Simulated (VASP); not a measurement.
# In3B2H3 (Cmmm) in VASP: notebook, part 3 of 3

VASP 6.6.1. The steps go on from the part before.

### Step 4. Single point, PBE

This run uses another cell than the first one, of 34.24 Å³/atom.

INCAR reads:

```
SYSTEM = In3B2H3
PREC     = Accurate       ! precision mode
ENCUT    = 500            ! plane-wave cutoff, eV
EDIFF    = 1E-6           ! SCF threshold, eV
ISMEAR   = 0              ! smearing method
SIGMA    = 0.15           ! smearing width, eV
LREAL    = .False.        ! projectors in reciprocal space
LASPH    = .True.         ! aspherical terms in the spheres
NELM     = 120            ! most SCF steps
ALGO     = Normal         ! electronic algorithm
ISIF     = 2              ! what is computed and relaxed
LWAVE    = .False.        ! write WAVECAR
LCHARG   = .False.        ! write CHGCAR
GGA      = PE             ! functional
NBANDS   = 34             ! bands
GGA_COMPAT= .False.
```

KPOINTS reads:

```
regular mesh
0
Gamma
  3 3 2
  0 0 0
```

POSCAR reads:

```
In3B2H3
1.0
    4.0588557115     -5.0415975566      0.0000000000
    4.0588557115      5.0415975566      0.0000000000
    0.0000000000      0.0000000000      6.6932012491
In B H
3 2 3
Direct
    0.0000000000      0.0000000000      0.5000000000
    0.6807028076      0.3192971924      0.5000000000
    0.3192971924      0.6807028076      0.5000000000
    0.0000000000      0.5000000000      0.5000000000
    0.5000000000      0.0000000000      0.5000000000
    0.0000000000      0.0000000000      0.0561562934
    0.0000000000      0.0000000000      0.9438437066
    0.5000000000      0.5000000000      0.5000000000
```

Potentials or basis: VASP PAW PBE potentials, release 64 (In_d, B, H).

Launch:

```
> cat potpaw_PBE.64/In_d/POTCAR potpaw_PBE.64/B/POTCAR potpaw_PBE.64/H/POTCAR > POTCAR
> mpirun -np 1 vasp_std > vasp.out
```

OUTCAR:

```text
SYSTEM = In3B2H3
   PREC = Accurate
   ENCUT = 500
   EDIFF = 1E-6
   ISMEAR = 0
   LREAL = .False.
   LASPH = .True.
   NELM = 120
   ISIF = 2
   GGA = PE

 ion  position               nearest neighbor table
   1  0.000  0.000  0.500-   2 3.22   3 3.22
   2  0.681  0.319  0.500-   8 1.82   5 2.15   4 2.15   1 3.22   3 3.64
   3  0.319  0.681  0.500-   8 1.82   5 2.15   4 2.15   1 3.22   2 3.64
   4  0.000  0.500  0.500-   2 2.15   3 2.15
   5  0.500  0.000  0.500-   2 2.15   3 2.15
   6  0.000  0.000  0.056-   7 0.75
   7  0.000  0.000  0.944-   6 0.75
   8  0.500  0.500  0.500-   2 1.82   3 1.82

  LATTYP: Found a base centered orthorhombic cell.
 ALAT       =     8.1177114230
 B/A-ratio  =     1.2421228826
 C/A-ratio  =     0.8245182540

  Lattice vectors:

 A1 = (   4.0588557115,  -5.0415975566,   0.0000000000)
 A2 = (   4.0588557115,   5.0415975566,   0.0000000000)
 A3 = (   0.0000000000,   0.0000000000,   6.6932012491)

Analysis of symmetry for initial positions (statically):
=====================================================================
 Subroutine PRICEL returns:
 Original cell was already a primitive cell.

 Routine SETGRP: Setting up the symmetry group for a
 base centered orthorhombic supercell.

 Subroutine GETGRP returns: Found  8 space group operations
 (whereof  8 operations were pure point group operations)
 out of a pool of  8 trial point group operations.

The static configuration has the point symmetry D_2h.

Analysis of symmetry for dynamics (positions and initial velocities):
=====================================================================
 Subroutine PRICEL returns:
 Original cell was already a primitive cell.

 Routine SETGRP: Setting up the symmetry group for a
 base centered orthorhombic supercell.
[... 120 lines left out ...]
     AMIX_MAG =   1.60;   BMIX_MAG =  1.00
  volume/ion in A,a.u.               =      34.24       231.07
  Fermi-wavevector in a.u.,A,eV,Ry     =   0.916101  1.731180 11.418567  0.839241
  Thomas-Fermi vector in A             =   2.040918
   LORBIT       =      0    0 simple, 1 ext, 2 COOP (PROOUT), +10 PAW based schemes
   GGA     = PE    functional components
   LHFCALC =     F    Hartree Fock is set to
   AEXX    =    0.0000 exact exchange contribution
   IVDW    =     0    specifies the selected vdW correction
   LEPSILON=     F    determine dielectric tensor
   LRPA    =     F    only Hartree local field effects (RPA)
 non-spin polarized calculation
 Gauss-broadening in eV      SIGMA  =   0.15
  energy-cutoff  :      500.00
  volume of cell :      273.93
 maximum number of plane-waves:      6970
   NGX = 23   NGY = 23   NGZ = 25

 number of electron      48.0000011 magnetization

 Free energy of the ion-electron system (eV)
  ---------------------------------------------------
  ext. energy  EPLUGINS =         0.00000000
  ---------------------------------------------------
  free energy    TOTEN  =       -23.05108967 eV

  energy without entropy =      -23.01686151  energy(sigma->0) =      -23.03397559

 E-fermi :  -0.1610     XC(G=0):  -5.8146

 val. band max:       -0.1956550472   @ k =   0.3333   0.3333   0.5000
 cond. band min:       0.0345062814   @ k =   0.3333  -0.0000   0.5000
 fundamental gap:      0.2301613286
 Fermi energy:        -0.1610416586

 k-point     1 :       0.0000    0.0000    0.0000
  band No.  band energies     occupation
      1     -14.8972      2.00000
      2     -14.8175      2.00000
      3     -14.8065      2.00000
      4     -14.8003      2.00000
      5     -14.7516      2.00000
      6     -14.6277      2.00000
[... 285 lines left out ...]
     33       5.1541      0.00000
     34       5.2467      0.00000

------------------------ aborting loop because EDIFF is reached ----------------------------------------

  FORCE on cell =-STRESS in cart. coord.  units (eV):
  Direction    XX          YY          ZZ          XY          YZ          ZX
  --------------------------------------------------------------------------------------
  -------------------------------------------------------------------------------------
  Total       -0.6058849      0.2389604      0.2924247      0.0000000      0.0000000      0.0000000
  in kB       -3.5437660      1.3976576      1.7103657      0.0000000      0.0000000      0.0000000
  external PRESSURE =      -0.1452476 kB  Pullay stress =       0.0000000 kB

 VOLUME and BASIS-vectors are now :
 -----------------------------------------------------------------------------
  energy-cutoff  :      500.00
  volume of cell :      273.93
      direct lattice vectors                 reciprocal lattice vectors
     4.058855711 -5.041597557  0.000000000     0.123187429 -0.099174913  0.000000000
     4.058855711  5.041597557  0.000000000     0.123187429  0.099174913  0.000000000
     0.000000000  0.000000000  6.693201249     0.000000000  0.000000000  0.149405339

 POSITION                                       TOTAL-FORCE (eV/Angst)
 -----------------------------------------------------------------------------------
      0.00000      0.00000      3.34660        -0.000000     -0.000000      0.000000
      4.05886     -1.82206      3.34660        -0.000000     -0.009518      0.000000
      4.05886      1.82206      3.34660        -0.000000      0.009518      0.000000
      2.02943      2.52080      3.34660        -0.000000      0.000000      0.000000
      2.02943     -2.52080      3.34660        -0.000000      0.000000      0.000000
      0.00000      0.00000      0.37587        -0.000000      0.000000      0.071397
      0.00000      0.00000      6.31734         0.000000      0.000000     -0.071397
      4.05886      0.00000      3.34660        -0.000000      0.000000      0.000000
 -----------------------------------------------------------------------------------
    total drift:                                0.000000      0.000000     -0.000000

  FREE ENERGIE OF THE ION-ELECTRON SYSTEM (eV)
  ---------------------------------------------------
  free  energy   TOTEN  =       -23.0510896733 eV

  energy  without entropy=      -23.0168615140  energy(sigma->0) =      -23.03397559
```

It took 79 s on 1 thread of Intel Xeon (Emerald Rapids), shared host; peak memory 0.35 GiB.

Results:

```yaml
Free_energy: -23.0511 eV
Pressure: 0.0 GPa
Largest_force: 0.071 eV/Å
Band_gap_on_the_k_mesh: zero (bands 24 and 25 overlap by 0.85 eV)
```

Forces in eV/Å, atoms in the order of the input:
```
In   0.000  0.000  0.000
In   0.000 -0.010  0.000
In   0.000  0.010  0.000
B    0.000  0.000  0.000
B    0.000  0.000  0.000
H    0.000  0.000  0.071
H    0.000  0.000 -0.071
H    0.000  0.000  0.000
```

Stress tensor (GPa, compression positive):
```
-0.35  0.00  0.00
 0.00  0.14  0.00
 0.00  0.00  0.17
```

Caveat: the k points lie up to 0.47 Å⁻¹ apart, too coarse for converged energies and pressures of a metal; spin-orbit coupling is left out, which moves the levels of the heavy elements.

### Step 5. The runs side by side

| cell | k mesh | smearing | gap on the mesh (eV) | pressure (GPa) | largest force (eV/Å) |
| --- | --- | --- | --- | --- | --- |
| a = 5.586, b = 5.586, c = 4.597 Å, angles 90.0, 90.0, 116.8°, 8 atoms, atomic positions A | 3 × 3 × 3 | gaussian 0.15 eV | none | 0.2 | 0.03 |
| a = 3.907, b = 3.907, c = 7.268 Å, angles 90.0, 90.0, 95.9°, 8 atoms, atomic positions B | 4 × 4 × 4 | gaussian 0.1 eV | none | 1.5 | 0.48 |
| a = 6.472, b = 6.472, c = 6.693 Å, angles 90.0, 90.0, 102.3°, 8 atoms, atomic positions C | 3 × 3 × 2 | gaussian 0.15 eV | none | 0.0 | 0.07 |

Alike in all rows: task single point; level PBE; potentials or basis VASP PAW PBE potentials, release 64 (In_d, B, H); no spin polarisation; cutoff (eV) 500.

Caveats: all runs use coarse meshes; spin-orbit coupling is left out, which moves the levels of the heavy elements.

Total energies depend on the potentials used, so only differences within one code and one set of settings carry meaning.

The gap in the log of VASP goes by the Fermi energy; the results here count the filled bands.